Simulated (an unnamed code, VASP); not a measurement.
Given: the input of a run of VASP 6.6.1 on BaTiO3.

Contents of INCAR:

```
SYSTEM = BaTiO3
ALGO     = Normal         ! electronic algorithm
EDIFF    = 1E-6           ! SCF threshold, eV
ENCUT    = 520            ! plane-wave cutoff, eV
GGA      = PE             ! functional
ISIF     = 2              ! what is computed and relaxed
ISMEAR   = -1             ! smearing method
LASPH    = .TRUE.         ! aspherical terms in the spheres
LCHARG   = .FALSE.        ! write CHGCAR
LREAL    = .FALSE.        ! projectors in reciprocal space
LWAVE    = .FALSE.        ! write WAVECAR
NBANDS   = 51             ! bands
NELM     = 100            ! most SCF steps
PREC     = Accurate       ! precision mode
SIGMA    = 0.05           ! smearing width, eV
```

File KPOINTS:

```
k-points
0
G
  7 7 4
  0 0 0
```

POSCAR

```
BaTiO3
1.0
    3.9998000000      0.0000000000      0.0000000000
    0.0000000000      3.9998000000      0.0000000000
    0.0000000000      0.0000000000      8.0360000000
Ba Ti O
2 2 6
Direct
    0.9993338700      0.0014896700      0.0020579800
    0.0006661300      0.9985103300      0.4979420200
    0.4893534700      0.4978615600      0.2399223900
    0.5106465300      0.5021384400      0.7420776100
    0.5027900500      0.5020959900      0.0107726400
    0.4972099500      0.4979040100      0.5052273600
    0.5056745700      0.0016777200      0.2580984100
    0.4943254300      0.9983222800      0.7569015900
    0.0077650300      0.4997120000      0.2626403600
    0.9922349700      0.5002880000      0.7523596400
```

Potentials or basis: VASP PAW PBE potentials, release 64 (Ba_sv, Ti_sv, O).

Launch:

```bash
$ cat potpaw_PBE.64/Ba_sv/POTCAR potpaw_PBE.64/Ti_sv/POTCAR potpaw_PBE.64/O/POTCAR > POTCAR
$ mpirun -np 1 vasp_std > vasp.out
```

Question: Set up the same calculation for the unnamed code. Potentials there: unnamed-code PAW.

Answer: As run (the cutoff follows the program's own potentials):

The input input.yaml:

```yaml
crystal:
  lattice:
    - [3.9998, 0.0, 0.0]
    - [0.0, 3.9998, 0.0]
    - [0.0, 0.0, 8.036]
  atoms:
    - { symbol: Ba, position: [0.99933387, 0.00148967, 0.00205798] }
    - { symbol: Ba, position: [0.00066613, 0.99851033, 0.49794202] }
    - { symbol: Ti, position: [0.48935347, 0.49786156, 0.23992239] }
    - { symbol: Ti, position: [0.51064653, 0.50213844, 0.74207761] }
    - { symbol: O, position: [0.50279005, 0.50209599, 0.01077264] }
    - { symbol: O, position: [0.49720995, 0.49790401, 0.50522736] }
    - { symbol: O, position: [0.50567457, 0.00167772, 0.25809841] }
    - { symbol: O, position: [0.49432543, 0.99832228, 0.75690159] }
    - { symbol: O, position: [0.00776503, 0.499712, 0.26264036] }
    - { symbol: O, position: [0.99223497, 0.500288, 0.75235964] }
hamiltonian:
  xc: pbe
  pseudopotentials: { kind: paw }
kpoints:
  mp_grid: { grid: [7, 7, 4] }
scf:
  occupations: { method: fermi_dirac, width: 0.05 }
output:
  forces: true
  stress: true
  eigenvalues: true
```

Potentials or basis: unnamed-code PAW.

Run with:

```bash
$ dft run input.yaml --threads 4 --pin off --max-ram 11264MiB --backend cpu --events-out ev --progress --plain --runs-dir out
```

Both were run:

|  | VASP | unnamed code | unnamed code less VASP |
| --- | --- | --- | --- |
| gap on the k mesh at the Fermi level (eV) | 1.99 | 2.05 | +0.058 |
| least direct gap on the mesh (eV) | 2.22 | 2.25 | +0.025 |
| pressure (GPa) | 4.9 | 3.1 | -1.80 |
| traceless stress, the component that is largest in VASP (GPa) | 0.96 | 0.91 | -0.048 |
| rms of the force components (eV/Å) | 0.323 | 0.320 | -0.0025 |

Atom by atom the forces differ by 0.022 eV/Å (rms over components). The functional is the same, so the differences come from potentials, cutoffs and numerics.

Neither program's run includes spin-orbit coupling. Noted on the unnamed code's run: odd divisions of the mesh miss points on the zone boundary, where band edges often lie, so the gap on the mesh can be too wide.

Run times:

|  | VASP | unnamed code |
| --- | --- | --- |
| wall time | not given | 17 s |
| run on | 1 core | 4 threads |
| processor | Intel Xeon Platinum 8259CL (Skylake/Cascade Lake) | Arm Neoverse V1 |
| launch command | `mpirun -np 1 vasp_std > vasp.out` | `dft run input.yaml --threads 4 --pin off --max-ram 11264MiB --backend cpu --events-out ev --progress --plain --runs-dir out` |

Each time is that of a single run on a host shared with other jobs, which can slow it. A run may also have computed things that aren't shown. The unnamed code was a development build. These times show the scale of the cost.
